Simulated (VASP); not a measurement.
# LiMgBN2 (I-4m2) in VASP: notebook

Runs on LiMgBN2. Level: PBE. Tasks: single point.

Everything below comes from runs of VASP 6.6.1. Logs are shortened: lines on timing, memory, paths and dates and some standing lists are left out, and cuts for length are marked.

## 1. The cell of the first run

The structure is tetragonal, space group I-4m2 (No. 119). The conventional cell has a = 3.819 Å, b = 3.819 Å, c = 8.887 Å, α = 90.00°, β = 90.00°, γ = 90.00°. Within 2.8 Å of Li (site symmetry -4m2) lie 4 N at 2.10 Å and 4 Mg at 2.70 Å. Within 2.8 Å of Mg (site symmetry -4m2) lie 4 N at 2.10 Å and 4 Li at 2.70 Å. B (site symmetry -4m2) has 2 N at 1.34 Å within 1.8 Å. Within 1.8 Å of N (site symmetry 2mm) lie 1 B at 1.34 Å.

## 2. Single point, PBE

INCAR

```
SYSTEM = LiMgBN2
PREC     = Accurate       ! precision mode
ENCUT    = 750            ! plane-wave cutoff, eV
EDIFF    = 1E-6           ! SCF threshold, eV
ISMEAR   = 0              ! smearing method
SIGMA    = 0.1            ! smearing width, eV
LREAL    = .FALSE.        ! projectors in reciprocal space
LASPH    = .TRUE.         ! aspherical terms in the spheres
NELM     = 120            ! most SCF steps
ALGO     = Normal         ! electronic algorithm
ISIF     = 2              ! what is computed and relaxed
LWAVE    = .FALSE.        ! write WAVECAR
LCHARG   = .FALSE.        ! write CHGCAR
GGA      = PE             ! functional
NBANDS   = 17             ! bands
GGA_COMPAT= .FALSE.
```

KPOINTS

```
Automatic mesh
0
G
  6 6 6
  0 0 0
```

POSCAR

```
LiMgBN2
1.0
   -1.9096560000      1.9096560000      4.4435220000
    1.9096560000     -1.9096560000      4.4435220000
    1.9096560000      1.9096560000     -4.4435220000
Li Mg B N
1 1 1 2
Direct
    0.2500000000      0.7500000000      0.5000000000
    0.7500000000      0.2500000000      0.5000000000
    0.5000000000      0.5000000000      0.0000000000
    0.6512635000      0.6512635000      0.0000000000
    0.3487365000      0.3487365000      0.0000000000
```

Potentials or basis: VASP PAW PBE potentials, release 64 (Li_sv, Mg, B, N).

On the command line:

```console
> cat potpaw_PBE.64/Li_sv/POTCAR potpaw_PBE.64/Mg/POTCAR potpaw_PBE.64/B/POTCAR potpaw_PBE.64/N/POTCAR > POTCAR
> mpirun -np 1 vasp_std > vasp.out
```

OUTCAR:

```text
SYSTEM = LiMgBN2
   PREC = Accurate
   ENCUT = 750
   EDIFF = 1E-6
   ISMEAR = 0
   LREAL = .FALSE.
   LASPH = .TRUE.
   NELM = 120
   ISIF = 2
   GGA = PE

 ion  position               nearest neighbor table
   1  0.250  0.750  0.500-   5 2.10   4 2.10   5 2.10   4 2.10   2 2.70   2 2.70   2 2.70   2 2.70

   2  0.750  0.250  0.500-   5 2.10   4 2.10   5 2.10   4 2.10   1 2.70   1 2.70   1 2.70   1 2.70

   3  0.500  0.500  0.000-   4 1.34   5 1.34
   4  0.651  0.651  0.000-   3 1.34   2 2.10   1 2.10   1 2.10   2 2.10
   5  0.349  0.349  0.000-   3 1.34   2 2.10   1 2.10   1 2.10   2 2.10

  LATTYP: Found a body centered tetragonal cell.
 ALAT       =     3.8193120000
 C/A-ratio  =     2.3268703892

  Lattice vectors:

 A1 = (  -1.9096560000,   1.9096560000,   4.4435220000)
 A2 = (   1.9096560000,  -1.9096560000,   4.4435220000)
 A3 = (   1.9096560000,   1.9096560000,  -4.4435220000)

Analysis of symmetry for initial positions (statically):
=====================================================================
 Subroutine PRICEL returns:
 Original cell was already a primitive cell.

 Routine SETGRP: Setting up the symmetry group for a
 body centered tetragonal supercell.

 Subroutine GETGRP returns: Found  8 space group operations
 (whereof  8 operations were pure point group operations)
 out of a pool of 16 trial point group operations.

The static configuration has the point symmetry D_2d.

Analysis of symmetry for dynamics (positions and initial velocities):
=====================================================================
 Subroutine PRICEL returns:
 Original cell was already a primitive cell.

 Routine SETGRP: Setting up the symmetry group for a
 body centered tetragonal supercell.

 Subroutine GETGRP returns: Found  8 space group operations
 (whereof  8 operations were pure point group operations)
 out of a pool of 16 trial point group operations.

The dynamic configuration has the point symmetry D_2d.

 Subroutine INISYM returns: Found  8 space group operations
 (whereof  8 operations are pure point group operations),
 and found     1 'primitive' translations

----------------------------------------------------------------------------------------

                                     Primitive cell

  volume of cell :      64.8183

  direct lattice vectors                    reciprocal lattice vectors
    -1.909656000  1.909656000  4.443522000     0.000000000  0.261827261  0.112523354
[... 97 lines left out ...]
   NFREE  =      0    steps in history (QN), initial steepest desc. (CG)
   ISIF   =      2    stress and relaxation
   ISYM   =      2    0-nonsym 1-usesym 2-fastsym
   POTIM  = 0.5000    time-step for ionic-motion
   TEBEG  =    0.0;   TEEND  =   0.0 temperature during run
   PSTRESS=    0.0 pullay stress
   NELECT =      18.0000    total number of electrons
   NUPDOWN=      -1.0000    fix difference up-down
   EMIN   =  10.00;   EMAX   =-10.00  energy-range for DOS
   EFERMI =   0.00;   METHOD = LEGACY
   ISMEAR =     0;   SIGMA  =   0.10  broadening in eV -4-tet -1-fermi 0-gaus
   EFERMI_NEDOS =   21; number of points for ismear=-14 and -15
   IALGO  =     38    algorithm
   IMIX   =      4    mixing-type and parameters
     AMIX     =   0.40;   BMIX     =  1.00
     AMIX_MAG =   1.60;   BMIX_MAG =  1.00
  volume/ion in A,a.u.               =      12.96        87.48
  Fermi-wavevector in a.u.,A,eV,Ry     =   1.068070  2.018360 15.521172  1.140774
  Thomas-Fermi vector in A             =   2.203707
   LORBIT       =      0    0 simple, 1 ext, 2 COOP (PROOUT), +10 PAW based schemes
   GGA     = PE    functional components
   LHFCALC =     F    Hartree Fock is set to
   AEXX    =    0.0000 exact exchange contribution
   IVDW    =     0    specifies the selected vdW correction
   LEPSILON=     F    determine dielectric tensor
   LRPA    =     F    only Hartree local field effects (RPA)
 non-spin polarized calculation
 Gauss-broadening in eV      SIGMA  =   0.10
  energy-cutoff  :      750.00
  volume of cell :       64.82
 maximum number of plane-waves:      3045
 NGX is ok and might be reduce to    48

 number of electron      18.0000002 magnetization

 Free energy of the ion-electron system (eV)
  ---------------------------------------------------
  ext. energy  EPLUGINS =         0.00000000
  ---------------------------------------------------
  free energy    TOTEN  =       -31.56339876 eV

  energy without entropy =      -31.56339876  energy(sigma->0) =      -31.56339876

 E-fermi :   1.4217     XC(G=0):  -8.5238

 val. band max:        0.9119918879   @ k =   0.5000   0.5000   0.5000
 cond. band min:       3.5118381734   @ k =   0.0000   0.0000   0.0000
 fundamental gap:      2.5998462855
 Fermi energy:         1.4216995804

 k-point     1 :       0.0000    0.0000    0.0000
  band No.  band energies     occupation
      1     -42.6498      2.00000
      2     -13.4396      2.00000
      3     -12.4146      2.00000
      4      -3.8476      2.00000
      5      -1.5854      2.00000
      6      -1.2055      2.00000
[... 457 lines left out ...]
      4      -3.5695      2.00000
      5      -2.5174      2.00000
      6      -1.6621      2.00000
[... 9 lines left out ...]
     16      12.2876      0.00000
     17      12.4509      0.00000

 [... further k-points ...]

------------------------ aborting loop because EDIFF is reached ----------------------------------------

  FORCE on cell =-STRESS in cart. coord.  units (eV):
  Direction    XX          YY          ZZ          XY          YZ          ZX
  --------------------------------------------------------------------------------------
  -------------------------------------------------------------------------------------
  Total       -0.3034116     -0.3034116     -0.0383412      0.0000000      0.0000000      0.0000000
  in kB       -7.4997224     -7.4997224     -0.9477170      0.0000000      0.0000000      0.0000000
  external PRESSURE =      -5.3157206 kB  Pullay stress =       0.0000000 kB

 VOLUME and BASIS-vectors are now :
 -----------------------------------------------------------------------------
  energy-cutoff  :      750.00
  volume of cell :       64.82
      direct lattice vectors                 reciprocal lattice vectors
    -1.909656000  1.909656000  4.443522000     0.000000000  0.261827261  0.112523354
     1.909656000 -1.909656000  4.443522000     0.261827261  0.000000000  0.112523354
     1.909656000  1.909656000 -4.443522000     0.261827261  0.261827261  0.000000000

 POSITION                                       TOTAL-FORCE (eV/Angst)
 -----------------------------------------------------------------------------------
      1.90966      0.00000      2.22176        -0.000000     -0.000000     -0.000000
      0.00000      1.90966      2.22176        -0.000000     -0.000000     -0.000000
      0.00000      0.00000      4.44352        -0.000000     -0.000000     -0.000000
      0.00000      0.00000      5.78781         0.000000      0.000000      0.065692
      0.00000      0.00000      3.09924        -0.000000     -0.000000     -0.065692
 -----------------------------------------------------------------------------------
    total drift:                                0.000000     -0.000000      0.000000

  FREE ENERGIE OF THE ION-ELECTRON SYSTEM (eV)
  ---------------------------------------------------
  free  energy   TOTEN  =       -31.5633987648 eV

  energy  without entropy=      -31.5633987648  energy(sigma->0) =      -31.56339876
```

OSZICAR:

```text
N       E                     dE             d eps       ncg     rms          rms(c)
DAV:   1     0.103984554883E+03    0.10398E+03   -0.99744E+03  1020   0.129E+03
DAV:   2    -0.256509746715E+02   -0.12964E+03   -0.12177E+03  1324   0.278E+02
DAV:   3    -0.375005261822E+02   -0.11850E+02   -0.11781E+02  1778   0.840E+01
DAV:   4    -0.378823291342E+02   -0.38180E+00   -0.38103E+00  1467   0.104E+01
DAV:   5    -0.378917599109E+02   -0.94308E-02   -0.94285E-02  1515   0.161E+00    0.130E+01
DAV:   6    -0.318488185943E+02    0.60429E+01   -0.15285E+01  1402   0.275E+01    0.469E+00
DAV:   7    -0.316573713385E+02    0.19145E+00   -0.91947E-01  1339   0.620E+00    0.324E+00
DAV:   8    -0.315636358256E+02    0.93736E-01   -0.36207E-01  1268   0.431E+00    0.610E-01
DAV:   9    -0.315581275648E+02    0.55083E-02   -0.49676E-02  1494   0.165E+00    0.367E-01
DAV:  10    -0.315617023360E+02   -0.35748E-02   -0.76329E-03  1121   0.780E-01    0.169E-01
DAV:  11    -0.315630697294E+02   -0.13674E-02   -0.10411E-03  1137   0.202E-01    0.102E-01
DAV:  12    -0.315633618694E+02   -0.29214E-03   -0.61054E-04  1128   0.154E-01    0.225E-02
DAV:  13    -0.315633979672E+02   -0.36098E-04   -0.68084E-05  1283   0.565E-02    0.849E-03
DAV:  14    -0.315633987648E+02   -0.79758E-06   -0.76920E-06  1340   0.193E-02
   1 F= -.31563399E+02 E0= -.31563399E+02  d E =-.272237E-14
```

stdout:

```text
POSCAR found type information on POSCAR LiMgB N
 POSCAR found :  4 types and       5 ions
 scaLAPACK will be used
 LDA part: xc-table for (Slater+PW92), standard interpolation
 POSCAR, INCAR and KPOINTS ok, starting setup
 FFT: planning ... GRIDC
 FFT: planning ... GRID_SOFT
 FFT: planning ... GRID
 WAVECAR not read
 entering main loop
```

It took 1.9 min on 1 thread of Intel Xeon (Emerald Rapids), shared host; peak memory 0.36 GiB.

What came out:

```yaml
Free_energy: -31.5634 eV
Pressure: -0.5 GPa
Largest_force: 0.066 eV/Å
Band_gap_on_the_k_mesh: 2.60 eV (least direct gap 3.54 eV)
```

Forces on the atoms (eV/Å):
```
Li   0.000  0.000  0.000
Mg   0.000  0.000  0.000
B    0.000  0.000  0.000
N    0.000  0.000  0.066
N    0.000  0.000 -0.066
```

Stress tensor (GPa, compression positive):
```
-0.75  0.00  0.00
 0.00 -0.75  0.00
 0.00  0.00 -0.09
```

## 3. Single point, PBE

This run uses another cell than the first one, of 12.90 Å³/atom.

INCAR

```
SYSTEM = LiMgBN2
  PREC = Accurate
  ENCUT = 750
  EDIFF = 1E-6
  ISMEAR = 0
  SIGMA = 0.02
  LREAL = .False.
  LASPH = .True.
  NELM = 120
  ALGO = Normal
  ISIF = 2
  LWAVE = .False.
  LCHARG = .False.
  GGA = PE
  NBANDS = 17
  GGA_COMPAT = .False.
```

KPOINTS

```
regular mesh
0
Gamma
  8 8 8
  0 0 0
```

POSCAR

```
LiMgBN2
1.0
   -1.9043053933      1.9043053933      4.4451660786
    1.9043053933     -1.9043053933      4.4451660786
    1.9043053933      1.9043053933     -4.4451660786
Li Mg B N
1 1 1 2
Direct
    0.2500000000      0.7500000000      0.5000000000
    0.7500000000      0.2500000000      0.5000000000
    0.5000000000      0.5000000000      0.0000000000
    0.6512564041      0.6512564041      0.0000000000
    0.3487435959      0.3487435959      0.0000000000
```

Potentials or basis: VASP PAW PBE potentials, release 64 (Li_sv, Mg, B, N).

On the command line:

```console
> cat potpaw_PBE.64/Li_sv/POTCAR potpaw_PBE.64/Mg/POTCAR potpaw_PBE.64/B/POTCAR potpaw_PBE.64/N/POTCAR > POTCAR
> mpirun -np 1 vasp_std > vasp.out
```

Run time: 3.3 min. Hardware: 1 thread of Intel Xeon (Emerald Rapids), shared host; peak memory 0.41 GiB.

The run converged. Its results:

```
Free energy            : -31.5642 eV
Pressure               : -0.2 GPa
Largest force          : 0.004 eV/Å
Band gap on the k mesh : 2.62 eV (least direct gap 3.55 eV)
```

Forces in eV/Å, atoms in the order of the input:
```
Li   0.000  0.000  0.000
Mg   0.000  0.000  0.000
B    0.000  0.000  0.000
N    0.000  0.000  0.004
N    0.000  0.000 -0.004
```

Stress tensor (GPa, compression positive):
```
-0.27  0.00  0.00
 0.00 -0.27  0.00
 0.00  0.00 -0.15
```

Levels at points of the mesh, in eV from the valence-band top:
```tsv
k point	band 7	band 8	band 9	band 10	band 11	band 12
(0.00, 0.00, 0.00)	-2.11	-1.36	-1.36	2.62	6.07	7.85
(0.50, 0.00, 0.00)	-2.37	-1.12	-0.63	5.34	5.73	7.10
(0.50, 0.50, 0.00)	-2.96	-1.92	-0.45	5.11	5.64	6.71
(0.50, 0.50, 0.50)	-2.91	0.00	0.00	3.55	6.37	6.56
```

A k mesh can miss the band edges.

## 4. Single point, PBE

This run uses another cell than the first one, of 12.90 Å³/atom.

Changes to INCAR since step 3:

```diff
@@ -5,3 +5,3 @@
   ISMEAR = 0
-  SIGMA = 0.02
+  SIGMA = 0.05
   LREAL = .False.
```

KPOINTS is that of step 3.

POSCAR is that of step 3.

On the command line:

```console
> cat potpaw_PBE.64/Li_sv/POTCAR potpaw_PBE.64/Mg/POTCAR potpaw_PBE.64/B/POTCAR potpaw_PBE.64/N/POTCAR > POTCAR
> mpirun -np 1 vasp_std > vasp.out
```

It took 3.1 min on 1 thread of Intel Xeon (Emerald Rapids), shared host; peak memory 0.41 GiB.

The run converged. Its results:

* Free energy: -31.5642 eV
* Pressure: -0.2 GPa
* Largest force: 0.004 eV/Å
* Band gap on the k mesh: 2.62 eV (least direct gap 3.55 eV)

Forces on the atoms (eV/Å):
```
Li   0.000  0.000  0.000
Mg   0.000  0.000  0.000
B    0.000  0.000  0.000
N    0.000  0.000  0.004
N    0.000  0.000 -0.004
```

Stress tensor (GPa, compression positive):
```
-0.27  0.00  0.00
 0.00 -0.27  0.00
 0.00  0.00 -0.15
```

Levels at points of the mesh, in eV from the valence-band top:
| k point | band 7 | band 8 | band 9 | band 10 | band 11 | band 12 |
| --- | --- | --- | --- | --- | --- | --- |
| (0.00, 0.00, 0.00) | -2.11 | -1.36 | -1.36 | 2.62 | 6.07 | 7.85 |
| (0.50, 0.00, 0.00) | -2.37 | -1.12 | -0.63 | 5.34 | 5.73 | 7.10 |
| (0.50, 0.50, 0.00) | -2.96 | -1.92 | -0.45 | 5.11 | 5.64 | 6.71 |
| (0.50, 0.50, 0.50) | -2.91 | 0.00 | 0.00 | 3.55 | 6.37 | 6.56 |

## 5. The runs side by side

```csv
cell,k mesh,smearing,gap on the mesh (eV),pressure (GPa)
"a = 5.200 Å, angles 136.9, 136.9, 62.6°, 5 atoms",6 × 6 × 6,gaussian 0.1 eV,2.60,-0.5
"a = 5.197 Å, angles 137.0, 137.0, 62.4°, 5 atoms",8 × 8 × 8,gaussian 0.02 eV,2.62,-0.2
"a = 5.197 Å, angles 137.0, 137.0, 62.4°, 5 atoms",8 × 8 × 8,gaussian 0.05 eV,2.62,-0.2
```

Alike in all rows: task single point; level PBE; potentials or basis VASP PAW PBE potentials, release 64 (Li_sv, Mg, B, N); no spin polarisation; cutoff (eV) 750.

Total energies depend on the potentials used, so only differences within one code and one set of settings carry meaning.
